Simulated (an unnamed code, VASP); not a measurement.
# Ru in VASP and in the unnamed code

```
CELL_PARAMETERS angstrom
2.69628 0.00000 0.00000
-1.34814 2.33504 0.00000
0.00000 0.00000 4.24180
ATOMIC_POSITIONS crystal
Ru 0.33333 0.66667 0.25000
Ru 0.66667 0.33333 0.75000
```

Alike in both runs: task single point; functional revPBE; k mesh 22 × 22 × 12; occupations fermi-dirac, width 0.05 eV; collinear spin.

|  | VASP | unnamed code |
| --- | --- | --- |
| version | VASP 6.6.1 | unnamed code |
| potentials or method | VASP PAW PBE potentials, release 64 (Ru_pv) | plane waves (420 eV) with PAW, scalar-relativistic |
| plane-wave cutoff (eV) | 520 | 420 |
| valence electrons in the cell | 28 | 32 |

VASP gave:

* pressure (GPa): 13.4
* traceless stress, the component that is largest in VASP (GPa): 1.44
* net moment per atom (μB): 0.00

**Question.** Estimate the unnamed code's values.

**Answer.** Pressure (GPa): 13.5; traceless stress, the component that is largest in VASP (GPa): 1.42; net moment per atom (μB): 0.00.

VASP's potentials were made for PBE, not for revPBE. With one functional, cell and mesh, what is left measures potentials, basis and numerics. VASP's potentials hold 28 valence electrons a cell and the unnamed code's 32, so a difference there can come from the potentials and not from the codes. The unnamed code's warnings: seeded moment not kept.
